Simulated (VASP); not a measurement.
# Mn2RuSe4 (P-6m2) in VASP: single point with PBE

Aim: the single point of Mn2RuSe4 with PBE.

Program: VASP 6.6.1. These are calculated values, not measurements. Logs are shortened: lines on timing, memory, paths and dates and some standing lists are left out, and cuts for length are marked.

## Step 1: The cell of the first run

The structure is hexagonal, space group P-6m2 (No. 187). The conventional cell has a = 3.939 Å, b = 3.939 Å, c = 12.829 Å, α = 90.00°, β = 90.00°, γ = 120.00°. Mn (site symmetry 3m) has 6 Se at 2.58 to 2.88 Å within 3.4 Å. Within 3.0 Å of Ru (site symmetry -6m2) lie 3 Se at 2.27 Å. Within 3.5 Å of Se (site symmetry 3m) lie 3 Mn at 2.58 Å and 2 Se at 2.98 to 3.43 Å. Se (site symmetry -6m2) has 6 Mn at 2.88 Å and 8 Se at 2.98 to 3.94 Å within 4.0 Å. Within 3.0 Å of Se (site symmetry -6m2) lie 3 Ru at 2.27 Å.

The cell was generated, and may not be a known phase.

## Step 2: Single point, PBE, collinear spin, ferromagnetic start

INCAR reads:

```
SYSTEM = Mn2RuSe4
  ALGO = Normal
  EDIFF = 1E-6
  ENCUT = 520
  GGA = PE
  ISIF = 2
  ISMEAR = 0
  ISPIN = 2
  LASPH = .True.
  LCHARG = .False.
  LMAXMIX = 4
  LORBIT = 11
  LREAL = .False.
  LWAVE = .False.
  MAGMOM = 4 4 1 0 0 0 0
  NBANDS = 45
  NELM = 150
  PREC = Accurate
  SIGMA = 0.15
```

KPOINTS reads:

```
k-points
0
Gamma
  3 3 2
  0 0 0
```

POSCAR reads:

```
Mn2RuSe4
1.0
    3.9391884037     -0.0000000025      0.0000000000
   -1.9695941997      3.4114372291      0.0000000000
    0.0000000000      0.0000000000     12.8286723863
Mn Ru Se
2 1 4
Direct
    0.6666666667      0.3333333333      0.6380522023
    0.6666666667      0.3333333333      0.3619477977
    0.6666666667      0.3333333333      0.0000000000
    0.3333333333      0.6666666667      0.2673352734
    0.3333333333      0.6666666667      0.7326647266
    0.3333333333      0.6666666667      0.5000000000
    0.3333333333      0.6666666667      0.0000000000
```

Potentials or basis: VASP PAW PBE potentials, release 64 (Mn_pv, Ru_pv, Se).

Started as:

```
cat potpaw_PBE.64/Mn_pv/POTCAR potpaw_PBE.64/Ru_pv/POTCAR potpaw_PBE.64/Se/POTCAR > POTCAR
mpirun -np 1 vasp_std > vasp.out
```

OUTCAR:

```text
SYSTEM = Mn2RuSe4
   EDIFF = 1E-6
   ENCUT = 520
   GGA = PE
   ISIF = 2
   ISMEAR = 0
   ISPIN = 2
   LASPH = .True.
   LORBIT = 11
   LREAL = .False.
   NELM = 150
   PREC = Accurate

 ion  position               nearest neighbor table
   1  0.667  0.333  0.638-   5 2.58   5 2.58   5 2.58   6 2.88   6 2.88   6 2.88
   2  0.667  0.333  0.362-   4 2.58   4 2.58   4 2.58   6 2.88   6 2.88   6 2.88
   3  0.667  0.333  0.000-   7 2.27   7 2.27   7 2.27
   4  0.333  0.667  0.267-   2 2.58   2 2.58   2 2.58
   5  0.333  0.667  0.733-   1 2.58   1 2.58   1 2.58
   6  0.333  0.667  0.500-   1 2.88   2 2.88   1 2.88   2 2.88   1 2.88   2 2.88
   7  0.333  0.667  0.000-   3 2.27   3 2.27   3 2.27

  LATTYP: Found a hexagonal cell.
 ALAT       =     3.9391884037
 C/A-ratio  =     3.2566790596

  Lattice vectors:

 A1 = (   3.9391884037,  -0.0000000025,   0.0000000000)
 A2 = (  -1.9695941997,   3.4114372291,   0.0000000000)
 A3 = (   0.0000000000,   0.0000000000,  12.8286723863)

Analysis of symmetry for initial positions (statically):
=====================================================================
 Subroutine PRICEL returns:
 Original cell was already a primitive cell.

 Routine SETGRP: Setting up the symmetry group for a
 hexagonal supercell.

 Subroutine GETGRP returns: Found 12 space group operations
 (whereof 12 operations were pure point group operations)
 out of a pool of 24 trial point group operations.

The static configuration has the point symmetry D_3h.

Analysis of symmetry for dynamics (positions and initial velocities):
=====================================================================
 Subroutine PRICEL returns:
 Original cell was already a primitive cell.

 Routine SETGRP: Setting up the symmetry group for a
 hexagonal supercell.

 Subroutine GETGRP returns: Found 12 space group operations
 (whereof 12 operations were pure point group operations)
 out of a pool of 24 trial point group operations.

The dynamic configuration has the point symmetry D_3h.

Analysis of structural, dynamic, and magnetic symmetry:
=====================================================================
 Subroutine PRICEL returns:
 Original cell was already a primitive cell.

 Routine SETGRP: Setting up the symmetry group for a
 hexagonal supercell.

 Subroutine GETGRP returns: Found 12 space group operations
 (whereof 12 operations were pure point group operations)
 out of a pool of 24 trial point group operations.

The overall configuration has the point symmetry D_3h.

 Subroutine INISYM returns: Found 12 space group operations
 (whereof 12 operations are pure point group operations),
 and found     1 'primitive' translations

----------------------------------------------------------------------------------------

                                     Primitive cell

  volume of cell :     172.3955

  direct lattice vectors                    reciprocal lattice vectors
     3.939188404 -0.000000003  0.000000000     0.253859399  0.146565792  0.000000000
    -1.969594200  3.411437229  0.000000000     0.000000000  0.293131584  0.000000000
     0.000000000  0.000000000 12.828672386     0.000000000  0.000000000  0.077950389

  length of vectors
     3.939188404  3.939188404 12.828672386     0.293131584  0.293131584  0.077950389

  position of ions in fractional coordinates (direct lattice)
     0.666666667  0.333333333  0.638052202
     0.666666667  0.333333333  0.361947798
     0.666666667  0.333333333  0.000000000
     0.333333333  0.666666667  0.267335273
     0.333333333  0.666666667  0.732664727
     0.333333333  0.666666667  0.500000000
     0.333333333  0.666666667  0.000000000

  ion indices of the primitive-cell ions
   primitive index   ion index
                 1           1
                 2           2
                 3           3
                 4           4
                 5           5
                 6           6
                 7           7

----------------------------------------------------------------------------------------

 KPOINTS: k-points

Automatic generation of k-mesh.
 Grid dimensions read from file:
 generate k-points for:    3    3    2

 Generating k-lattice:

  Cartesian coordinates                     Fractional coordinates (reciprocal lattice)
     0.084619800  0.048855264  0.000000000     0.333333333 -0.000000000  0.000000000
     0.000000000  0.097710528  0.000000000     0.000000000  0.333333333  0.000000000
     0.000000000  0.000000000  0.038975194     0.000000000  0.000000000  0.500000000

  Length of vectors
     0.097710528  0.097710528  0.038975194

  Shift w.r.t. Gamma in fractional coordinates (k-lattice)
     0.000000000  0.000000000  0.000000000

 Subroutine IBZKPT returns following result:
 ===========================================

 Found      6 irreducible k-points:

 Following reciprocal coordinates:
            Coordinates               Weight
  0.000000  0.000000  0.000000      1.000000
  0.333333 -0.000000  0.000000      6.000000
  0.333333  0.333333  0.000000      2.000000
  0.000000  0.000000  0.500000      1.000000
  0.333333 -0.000000  0.500000      6.000000
  0.333333  0.333333  0.500000      2.000000
   k-points           NKPTS =      6   k-points in BZ     NKDIM =      6   number of bands    NBANDS=     45
   number of dos      NEDOS =    301   number of ions     NIONS =      7
   total plane-waves  NPLWV =  86400
   dimension x,y,z NGX =    30 NGY =   30 NGZ =   96
   dimension x,y,z NGXF=    60 NGYF=   60 NGZF=  192
   ions per type =               2   1   4
   NGX,Y,Z   is equivalent  to a cutoff of  12.66, 12.66, 12.44 a.u.
   NGXF,Y,Z  is equivalent  to a cutoff of  25.32, 25.32, 24.88 a.u.
 SYSTEM =  Mn2RuSe4
   PREC   = accura    normal or accurate (medium, high low for compatibility)
   ISTART =      0    job   : 0-new  1-cont  2-samecut
   ICHARG =      2    charge: 1-file 2-atom 10-const
   ISPIN  =      2    spin polarized calculation?
   LNONCOLLINEAR =      F non collinear calculations
   LSORBIT =      F    spin-orbit coupling
   LASPH  =      T    aspherical Exc in radial PAW
   ENCUT  =  520.0 eV  38.22 Ry    6.18 a.u.   7.32  7.32 23.85*2*pi/ulx,y,z
   NELM   =    150;   NELMIN=  2; NELMDL= -5     # of ELM steps
   EDIFF  = 0.1E-05   stopping-criterion for ELM
   LREAL  =      F    real-space projection
   EDIFFG = 0.1E-04   stopping-criterion for IOM
   NSW    =      0    number of steps for IOM
   IBRION =     -1    ionic relax: 0-MD 1-quasi-New 2-CG
   NFREE  =      0    steps in history (QN), initial steepest desc. (CG)
   ISIF   =      2    stress and relaxation
   ISYM   =      2    0-nonsym 1-usesym 2-fastsym
   POTIM  = 0.5000    time-step for ionic-motion
   TEBEG  =    0.0;   TEEND  =   0.0 temperature during run
   PSTRESS=    0.0 pullay stress
   NELECT =      64.0000    total number of electrons
   NUPDOWN=      -1.0000    fix difference up-down
   EMIN   =  10.00;   EMAX   =-10.00  energy-range for DOS
   EFERMI =   0.00;   METHOD = LEGACY
   ISMEAR =     0;   SIGMA  =   0.15  broadening in eV -4-tet -1-fermi 0-gaus
   EFERMI_NEDOS =   21; number of points for ismear=-14 and -15
   IALGO  =     38    algorithm
   IMIX   =      4    mixing-type and parameters
     AMIX     =   0.40;   BMIX     =  1.00
     AMIX_MAG =   1.60;   BMIX_MAG =  1.00
  volume/ion in A,a.u.               =      24.63       166.20
  Fermi-wavevector in a.u.,A,eV,Ry     =   1.176593  2.223438 18.835507  1.384371
  Thomas-Fermi vector in A             =   2.312954
   LORBIT       =     11    0 simple, 1 ext, 2 COOP (PROOUT), +10 PAW based schemes
   GGA     = PE    functional components
   LHFCALC =     F    Hartree Fock is set to
   AEXX    =    0.0000 exact exchange contribution
   IVDW    =     0    specifies the selected vdW correction
   LEPSILON=     F    determine dielectric tensor
   LRPA    =     F    only Hartree local field effects (RPA)
 spin polarized calculation
 Gauss-broadening in eV      SIGMA  =   0.15
  energy-cutoff  :      520.00
  volume of cell :      172.40
 maximum number of plane-waves:      4692
 NGX is ok and might be reduce to    30

 number of electron      63.9999962 magnetization       9.1354007

 Free energy of the ion-electron system (eV)
  ---------------------------------------------------
  ext. energy  EPLUGINS =         0.00000000
  ---------------------------------------------------
  free energy    TOTEN  =       -40.09314167 eV

  energy without entropy =      -40.03945519  energy(sigma->0) =      -40.06629843

 E-fermi :   3.9233     XC(G=0):  -9.3356

 val. band max:        3.8921596098   @ k =   0.0000   0.0000   0.0000
 cond. band min:       3.9861804296   @ k =   0.0000   0.0000   0.5000
 fundamental gap:      0.0940208198
 Fermi energy:         3.9233073333

 spin component 1

 k-point     1 :       0.0000    0.0000    0.0000
  band No.  band energies     occupation
      1     -46.7295      1.00000
      2     -46.7295      1.00000
      3     -46.7292      1.00000
      4     -46.7292      1.00000
      5     -46.6777      1.00000
      6     -46.6744      1.00000
[... 36 lines left out ...]
     43       7.7100      0.00000
     44       8.5766      0.00000

 k-point     2 :       0.3333   -0.0000    0.0000
  band No.  band energies     occupation
      1     -46.7315      1.00000
      2     -46.7312      1.00000
      3     -46.7300      1.00000
      4     -46.7297      1.00000
      5     -46.6774      1.00000
      6     -46.6742      1.00000
[... 180 lines left out ...]
 k-point     6 :       0.3333    0.3333    0.5000
  band No.  band energies     occupation
      1     -46.7316      1.00000
      2     -46.7313      1.00000
      3     -46.7311      1.00000
      4     -46.7309      1.00000
      5     -46.6773      1.00000
      6     -46.6740      1.00000
[... 36 lines left out ...]
     43       7.9689      0.00000
     44       9.4949      0.00000
 Fermi energy:         3.9233073333

 spin component 2

 k-point     1 :       0.0000    0.0000    0.0000
  band No.  band energies     occupation
      1     -42.4891      1.00000
      2     -42.4850      1.00000
      3     -42.4420      1.00000
      4     -42.4420      1.00000
      5     -42.4417      1.00000
      6     -42.4416      1.00000
[... 36 lines left out ...]
     43       7.9681      0.00000
     44       9.1507      0.00000

 k-point     2 :       0.3333   -0.0000    0.0000
  band No.  band energies     occupation
      1     -42.4887      1.00000
      2     -42.4846      1.00000
      3     -42.4448      1.00000
      4     -42.4444      1.00000
      5     -42.4427      1.00000
      6     -42.4423      1.00000
[... 180 lines left out ...]
 k-point     6 :       0.3333    0.3333    0.5000
  band No.  band energies     occupation
      1     -42.4885      1.00000
      2     -42.4845      1.00000
      3     -42.4450      1.00000
      4     -42.4446      1.00000
      5     -42.4442      1.00000
      6     -42.4439      1.00000
[... 36 lines left out ...]
     43       8.6261      0.00000
     44       9.9509      0.00000
 [bands above 44 left out]

------------------------ aborting loop because EDIFF is reached ----------------------------------------

  FORCE on cell =-STRESS in cart. coord.  units (eV):
  Direction    XX          YY          ZZ          XY          YZ          ZX
  --------------------------------------------------------------------------------------
  -------------------------------------------------------------------------------------
  Total        0.0459689      0.0459689      0.2168882     -0.0000000      0.0000000     -0.0000000
  in kB        0.4272176      0.4272176      2.0156753     -0.0000000      0.0000000     -0.0000000
  external PRESSURE =       0.9567035 kB  Pullay stress =       0.0000000 kB

 VOLUME and BASIS-vectors are now :
 -----------------------------------------------------------------------------
  energy-cutoff  :      520.00
  volume of cell :      172.40
      direct lattice vectors                 reciprocal lattice vectors
     3.939188404 -0.000000003  0.000000000     0.253859399  0.146565792  0.000000000
    -1.969594200  3.411437229  0.000000000     0.000000000  0.293131584  0.000000000
     0.000000000  0.000000000 12.828672386     0.000000000  0.000000000  0.077950389

 POSITION                                       TOTAL-FORCE (eV/Angst)
 -----------------------------------------------------------------------------------
      1.96959      1.13715      8.18536        -0.000000      0.000000      0.003249
      1.96959      1.13715      4.64331        -0.000000      0.000000     -0.003249
      1.96959      1.13715      0.00000        -0.000000      0.000000      0.000000
      0.00000      2.27429      3.42956        -0.000000      0.000000     -0.006253
      0.00000      2.27429      9.39912        -0.000000      0.000000      0.006253
      0.00000      2.27429      6.41434        -0.000000      0.000000      0.000000
      0.00000      2.27429      0.00000         0.000000     -0.000000      0.000000
 -----------------------------------------------------------------------------------
    total drift:                                0.000002     -0.000001      0.000000

  FREE ENERGIE OF THE ION-ELECTRON SYSTEM (eV)
  ---------------------------------------------------
  free  energy   TOTEN  =       -40.0931416667 eV

  energy  without entropy=      -40.0394551894  energy(sigma->0) =      -40.06629843

 total charge

# of ion       s       p       d       tot
------------------------------------------
    1        0.235   6.169   4.940  11.344
    2        0.235   6.169   4.940  11.344
    3        0.335   6.174   6.258  12.767
    4        1.474   2.289   0.030   3.792
    5        1.474   2.289   0.030   3.792
    6        1.486   2.247   0.032   3.765
    7        1.467   2.321   0.147   3.935
--------------------------------------------------
tot          6.707  27.656  16.376  50.739

 magnetization (x)

# of ion       s       p       d       tot
------------------------------------------
    1        0.046   0.044   3.921   4.011
    2        0.046   0.044   3.921   4.011
    3        0.070   0.012   0.549   0.632
    4        0.005  -0.117   0.007  -0.104
    5        0.005  -0.117   0.007  -0.104
    6        0.019  -0.114   0.008  -0.086
    7        0.002   0.008   0.008   0.018
--------------------------------------------------
tot          0.193  -0.238   8.422   8.377
```

Wall time 84 s (1 thread of AMD EPYC 9R45 (Zen 5), shared host); peak memory 0.35 GiB.

What came out:

```
Free energy                                           : -40.0931 eV
Pressure                                              : 0.1 GPa
Largest force                                         : 0.006 eV/Å
Net moment                                            : 9.14 μB per cell
Site moments                                          : Mn +4.01; Ru +0.63; Se -0.10, -0.09, +0.02 (each value once) μB
Valence electrons inside the program's atomic spheres : Mn 11.34; Ru 12.77; Se 3.79, 3.77, 3.94 (each value once)
```

Forces in eV/Å, atoms in the order of the input:
```
Mn   0.000  0.000  0.003
Mn   0.000  0.000 -0.003
Ru   0.000  0.000  0.000
Se   0.000  0.000 -0.006
Se   0.000  0.000  0.006
Se   0.000  0.000  0.000
Se   0.000  0.000  0.000
```

Levels at points of the mesh, in eV from the Fermi level:
Spin up:
| k point | band 34 | band 35 | band 36 | band 37 | band 38 | band 39 |
| --- | --- | --- | --- | --- | --- | --- |
| (0.00, 0.00, 0.00) | 0.07 | 0.07 | 0.12 | 0.12 | 0.49 | 1.41 |
| (0.00, 0.00, 0.50) | 0.06 | 0.06 | 0.13 | 0.13 | 0.27 | 1.50 |
Spin down:
| k point | band 25 | band 26 | band 27 | band 28 | band 29 | band 30 |
| --- | --- | --- | --- | --- | --- | --- |
| (0.00, 0.00, 0.00) | -0.86 | -0.86 | -0.37 | -0.03 | 0.59 | 0.59 |
| (0.00, 0.00, 0.50) | -1.18 | -0.86 | -0.86 | 0.21 | 0.59 | 0.59 |

Caveat: the k points lie up to 0.61 Å⁻¹ apart; this functional lacks dispersion, which binds layers or chains, so the pressure and a relaxed spacing across them are unreliable; semilocal functionals often make such compounds metallic where correlation or magnetic order opens a gap, which also shifts bond lengths; the run started ferromagnetic, and an antiferromagnetic order may lie lower in energy.
